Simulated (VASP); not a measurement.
# BaTiO3 (Pm-3m) in VASP: single point with PBEsol

Aim: the single point of BaTiO3 with PBEsol.

All numbers are computed with VASP 6.6.1; they aren't measurements. Logs are shortened: lines on timing, memory, paths and dates and some standing lists are left out, and cuts for length are marked.

## Step 1: The cell of the first run

Symmetry: Pm-3m, No. 221, cubic system. Conventional cell: a = 3.970 Å, b = 3.970 Å, c = 3.970 Å, α = 90.00°, β = 90.00°, γ = 90.00°. Ba (site symmetry m-3m) has 12 O at 2.81 Å and 8 Ti at 3.44 Å within 3.7 Å. O (site symmetry 4/mmm) has 2 Ti at 1.99 Å within 2.6 Å. Within 2.6 Å of Ti (site symmetry m-3m) lie 6 O at 1.99 Å.

## Step 2: Single point, PBEsol

INCAR

```
SYSTEM = BaTiO3
ALGO = Normal ; EDIFF = 1E-6
ENCUT = 600 ; GGA = PS
GGA_COMPAT = .FALSE. ; ISIF = 2
ISMEAR = 0 ; LASPH = .TRUE.
LCHARG = .FALSE. ; LREAL = .FALSE.
LWAVE = .FALSE. ; NBANDS = 28
NELM = 120 ; PREC = Accurate
SIGMA = 0.02
```

KPOINTS

```
k-points
0
G
  8 8 8
  0 0 0
```

POSCAR

```
BaTiO3
1.0
    3.9701864708      0.0000000000      0.0000000000
    0.0000000000      3.9701864708      0.0000000000
    0.0000000000      0.0000000000      3.9701864708
Ba O Ti
1 3 1
Direct
    0.0000000000      0.0000000000      0.0000000000
    0.5000000000      0.5000000000      0.0000000000
    0.0000000000      0.5000000000      0.5000000000
    0.5000000000      0.0000000000      0.5000000000
    0.5000000000      0.5000000000      0.5000000000
```

Potentials or basis: VASP PAW PBE potentials, release 64 (Ba_sv, O, Ti_sv).

Launch:

```console
cat potpaw_PBE.64/Ba_sv/POTCAR potpaw_PBE.64/O/POTCAR potpaw_PBE.64/Ti_sv/POTCAR > POTCAR
mpirun -np 1 vasp_std > vasp.out
```

OUTCAR:

```text
SYSTEM = BaTiO3
   EDIFF = 1E-6
   ENCUT = 600
   GGA = PS
   ISIF = 2
   ISMEAR = 0
   LASPH = .TRUE.
   LREAL = .FALSE.
   NELM = 120
   PREC = Accurate

 ion  position               nearest neighbor table
   1  0.000  0.000  0.000-   2 2.81   3 2.81   4 2.81   3 2.81   4 2.81   2 2.81   3 2.81   3 2.81
                             2 2.81   4 2.81   4 2.81   2 2.81   5 3.44   5 3.44   5 3.44   5 3.44
   2  0.500  0.500  0.000-   5 1.99   5 1.99   1 2.81   1 2.81   1 2.81   1 2.81
   3  0.000  0.500  0.500-   5 1.99   5 1.99   1 2.81   1 2.81   1 2.81   1 2.81
   4  0.500  0.000  0.500-   5 1.99   5 1.99   1 2.81   1 2.81   1 2.81   1 2.81
   5  0.500  0.500  0.500-   2 1.99   3 1.99   4 1.99   2 1.99   4 1.99   3 1.99   1 3.44   1 3.44
                             1 3.44   1 3.44   1 3.44   1 3.44   1 3.44   1 3.44

  LATTYP: Found a simple cubic cell.
 ALAT       =     3.9701864708

  Lattice vectors:

 A1 = (   3.9701864708,   0.0000000000,   0.0000000000)
 A2 = (   0.0000000000,   3.9701864708,   0.0000000000)
 A3 = (   0.0000000000,   0.0000000000,   3.9701864708)

Analysis of symmetry for initial positions (statically):
=====================================================================
 Subroutine PRICEL returns:
 Original cell was already a primitive cell.

 Routine SETGRP: Setting up the symmetry group for a
 simple cubic supercell.

 Subroutine GETGRP returns: Found 48 space group operations
 (whereof 48 operations were pure point group operations)
 out of a pool of 48 trial point group operations.

The static configuration has the point symmetry O_h .

Analysis of symmetry for dynamics (positions and initial velocities):
=====================================================================
 Subroutine PRICEL returns:
 Original cell was already a primitive cell.

 Routine SETGRP: Setting up the symmetry group for a
 simple cubic supercell.

 Subroutine GETGRP returns: Found 48 space group operations
 (whereof 48 operations were pure point group operations)
 out of a pool of 48 trial point group operations.

The dynamic configuration has the point symmetry O_h .

 Subroutine INISYM returns: Found 48 space group operations
 (whereof 48 operations are pure point group operations),
 and found     1 'primitive' translations

[... 94 lines left out ...]
   ISPIN  =      1    spin polarized calculation?
   LNONCOLLINEAR =      F non collinear calculations
   LSORBIT =      F    spin-orbit coupling
   LASPH  =      T    aspherical Exc in radial PAW
   ENCUT  =  600.0 eV  44.10 Ry    6.64 a.u.   7.93  7.93  7.93*2*pi/ulx,y,z
   NELM   =    120;   NELMIN=  2; NELMDL= -5     # of ELM steps
   EDIFF  = 0.1E-05   stopping-criterion for ELM
   LREAL  =      F    real-space projection
   EDIFFG = 0.1E-04   stopping-criterion for IOM
   NSW    =      0    number of steps for IOM
   IBRION =     -1    ionic relax: 0-MD 1-quasi-New 2-CG
   NFREE  =      0    steps in history (QN), initial steepest desc. (CG)
   ISIF   =      2    stress and relaxation
   ISYM   =      2    0-nonsym 1-usesym 2-fastsym
   POTIM  = 0.5000    time-step for ionic-motion
   TEBEG  =    0.0;   TEEND  =   0.0 temperature during run
   PSTRESS=    0.0 pullay stress
   NELECT =      40.0000    total number of electrons
   NUPDOWN=      -1.0000    fix difference up-down
   EMIN   =  10.00;   EMAX   =-10.00  energy-range for DOS
   EFERMI =   0.00;   METHOD = LEGACY
   ISMEAR =     0;   SIGMA  =   0.02  broadening in eV -4-tet -1-fermi 0-gaus
   EFERMI_NEDOS =   21; number of points for ismear=-14 and -15
   IALGO  =     38    algorithm
   IMIX   =      4    mixing-type and parameters
     AMIX     =   0.40;   BMIX     =  1.00
     AMIX_MAG =   1.60;   BMIX_MAG =  1.00
  volume/ion in A,a.u.               =      12.52        84.46
  Fermi-wavevector in a.u.,A,eV,Ry     =   1.410210  2.664911 27.057817  1.988693
  Thomas-Fermi vector in A             =   2.532187
   LORBIT       =      0    0 simple, 1 ext, 2 COOP (PROOUT), +10 PAW based schemes
   GGA     = PS    functional components
   LHFCALC =     F    Hartree Fock is set to
   AEXX    =    0.0000 exact exchange contribution
   IVDW    =     0    specifies the selected vdW correction
   LEPSILON=     F    determine dielectric tensor
   LRPA    =     F    only Hartree local field effects (RPA)
 non-spin polarized calculation
 Gauss-broadening in eV      SIGMA  =   0.02
  energy-cutoff  :      600.00
  volume of cell :       62.58
 maximum number of plane-waves:      2176
 NGX is ok and might be reduce to    32
   NGX = 15   NGY = 15   NGZ = 15

 number of electron      39.9999981 magnetization

 Free energy of the ion-electron system (eV)
  ---------------------------------------------------
  ext. energy  EPLUGINS =         0.00000000
  ---------------------------------------------------
  free energy    TOTEN  =       -41.98265310 eV

  energy without entropy =      -41.98265310  energy(sigma->0) =      -41.98265310

 E-fermi :   3.9844     XC(G=0): -11.6462

 val. band max:        3.8790922118   @ k =   0.5000   0.5000   0.5000
 cond. band min:       5.6247385556   @ k =   0.0000   0.0000   0.0000
 fundamental gap:      1.7456463438
 Fermi energy:         3.9844261583

 k-point     1 :       0.0000    0.0000    0.0000
  band No.  band energies     occupation
      1     -52.3873      2.00000
      2     -28.7259      2.00000
      3     -28.7259      2.00000
      4     -28.7259      2.00000
      5     -20.8260      2.00000
      6     -12.9908      2.00000
[... 733 lines left out ...]
     27      12.1428      0.00000
     28      13.0029      0.00000

 [... further k-points ...]
[... 5 lines left out ...]
  --------------------------------------------------------------------------------------
  -------------------------------------------------------------------------------------
  Total        0.7088347      0.7088347      0.7088347      0.0000000     -0.0000000     -0.0000000
  in kB       18.1477533     18.1477533     18.1477533      0.0000000     -0.0000000     -0.0000000
  external PRESSURE =      18.1477533 kB  Pullay stress =       0.0000000 kB

 VOLUME and BASIS-vectors are now :
 -----------------------------------------------------------------------------
  energy-cutoff  :      600.00
  volume of cell :       62.58
      direct lattice vectors                 reciprocal lattice vectors
     3.970186471  0.000000000  0.000000000     0.251877338  0.000000000  0.000000000
     0.000000000  3.970186471  0.000000000     0.000000000  0.251877338  0.000000000
     0.000000000  0.000000000  3.970186471     0.000000000  0.000000000  0.251877338

 POSITION                                       TOTAL-FORCE (eV/Angst)
 -----------------------------------------------------------------------------------
      0.00000      0.00000      0.00000         0.000000      0.000000      0.000000
      1.98509      1.98509      0.00000         0.000000      0.000000      0.000000
      0.00000      1.98509      1.98509         0.000000      0.000000      0.000000
      1.98509      0.00000      1.98509         0.000000      0.000000      0.000000
      1.98509      1.98509      1.98509         0.000000      0.000000      0.000000
 -----------------------------------------------------------------------------------
    total drift:                                0.000000     -0.000000     -0.000000

  FREE ENERGIE OF THE ION-ELECTRON SYSTEM (eV)
  ---------------------------------------------------
  free  energy   TOTEN  =       -41.9826530989 eV

  energy  without entropy=      -41.9826530989  energy(sigma->0) =      -41.98265310
```

OSZICAR:

```text
N       E                     dE             d eps       ncg     rms          rms(c)
DAV:   1     0.462149414217E+03    0.46215E+03   -0.22422E+04  1960   0.173E+03
DAV:   2     0.879260234225E+00   -0.46127E+03   -0.43754E+03  2176   0.457E+02
DAV:   3    -0.496740951144E+02   -0.50553E+02   -0.49594E+02  2764   0.142E+02
DAV:   4    -0.521657962849E+02   -0.24917E+01   -0.24858E+01  2904   0.275E+01
DAV:   5    -0.522312274861E+02   -0.65431E-01   -0.65414E-01  2636   0.360E+00    0.231E+01
DAV:   6    -0.422032252395E+02    0.10028E+02   -0.52111E+01  2672   0.658E+01    0.975E+00
DAV:   7    -0.421209699525E+02    0.82255E-01   -0.83601E+00  2508   0.208E+01    0.682E+00
DAV:   8    -0.419833645383E+02    0.13761E+00   -0.99322E-01  2344   0.928E+00    0.248E+00
DAV:   9    -0.419993748020E+02   -0.16010E-01   -0.18690E-01  2404   0.274E+00    0.116E+00
DAV:  10    -0.419840468777E+02    0.15328E-01   -0.86719E-02  2392   0.268E+00    0.371E-01
DAV:  11    -0.419827805150E+02    0.12664E-02   -0.82816E-03  2976   0.680E-01    0.728E-02
DAV:  12    -0.419828044116E+02   -0.23897E-04   -0.21346E-03  2408   0.461E-01    0.122E-01
DAV:  13    -0.419826510196E+02    0.15339E-03   -0.48577E-04  2656   0.172E-01    0.126E-02
DAV:  14    -0.419826623004E+02   -0.11281E-04   -0.47004E-05  2240   0.641E-02    0.328E-02
DAV:  15    -0.419826550748E+02    0.72256E-05   -0.87525E-06  2168   0.322E-02    0.106E-02
DAV:  16    -0.419826530489E+02    0.20259E-05   -0.59419E-06  2344   0.200E-02    0.317E-03
DAV:  17    -0.419826530989E+02   -0.50048E-07   -0.46248E-07  1240   0.529E-03
   1 F= -.41982653E+02 E0= -.41982653E+02  d E =-.594472E-16
```

Run time: 77 s. Hardware: 1 thread of Intel Xeon 8481C, shared host; peak memory 0.23 GiB.

What came out:

```yaml
Free_energy: -41.9827 eV
Pressure: 1.8 GPa
Band_gap_on_the_k_mesh: 1.75 eV (least direct gap 1.87 eV)
```

Caveat: the PAW data sets were made with another functional, which shifts forces and pressure a little; spin-orbit coupling is left out, which moves the levels of the heavy elements. A k mesh can miss the band edges.
